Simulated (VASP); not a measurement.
Input of a VASP 6.6.1 run:

The input INCAR:

```
  PREC = Accurate
  ENCUT = 520
  EDIFF = 1E-6
  ISMEAR = 0
  SIGMA = 0.01
  LREAL = F
  LASPH = T
  NELM = 120
  ALGO = Normal
  ISIF = 2
  LWAVE = F
  LCHARG = F
  GGA = PE
  NBANDS = 106
  NELECT = 178.0
  GGA_COMPAT = F
```

KPOINTS

```
Automatic mesh
0
Gamma
  1 1 1
  0.25 0.25 0.25
```

POSCAR

```
SrHf7O16
1.0
   -0.8929106200      5.2124939800      5.2775973300
    4.2687115500      0.0000000000      5.2725637200
    5.1616221700      5.2124939800     -0.0050336100
Hf Sr O
7 1 16
Direct
    0.4407946700      0.2640068046      0.0126853174
    0.9416760189      0.7693305250      0.5127727713
    0.0091067727      0.7779751138      0.9477875862
    0.5126678865      0.2818338196      0.4416937562
    0.0545741301      0.2429918332      0.4858927075
    0.5549598618      0.7323652258      0.9801921797
    0.9853952735      0.2239527546      0.0530637144
    0.4815405653      0.7305771561      0.5437565642
    0.1016068343      0.8653344940      0.6170151376
    0.6547516676      0.3274095761      0.0810023055
    0.0964588011      0.4179277765      0.1354381736
    0.6163741271      0.9283760363      0.6406843210
    0.3494709988      0.6475612160      0.9261734378
    0.8687517403      0.1602130764      0.3853677482
    0.3821413005      0.1277572630      0.3501904140
    0.8985648521      0.5818207683      0.8623140775
    0.2990432250      0.0145501129      0.0675513984
    0.8247024683      0.5151867957      0.5597715898
    0.0692988187      0.1123921455      0.8015962217
    0.5820844349      0.5855457214      0.2739826932
    0.2032230072      0.4908926591      0.4497337220
    0.6960974493      0.9680390058      0.9617783253
    0.4367804869      0.3521219478      0.7112017093
    0.9423132753      0.8810448681      0.2000619124
```

Potentials or basis: VASP PAW PBE potentials, release 64 (Hf_pv, Sr_sv, O).

The run is started by

```sh
$ cat potpaw_PBE.64/Hf_pv/POTCAR potpaw_PBE.64/Sr_sv/POTCAR potpaw_PBE.64/O/POTCAR > POTCAR
$ mpirun -np 1 vasp_std > vasp.out
```

(1) Estimate the largest force.

Results:

(1) 0.276 eV/Å.

Caveat: the k points lie up to 0.55 Å⁻¹ apart; the cell carries a net charge on a neutralising background, which shifts energy and pressure.

The PBE single point behind this (24 atoms in its input) took 2.3 min (wall time) on one MPI rank of Intel Xeon (Emerald Rapids). The host was shared, so the time is rough.
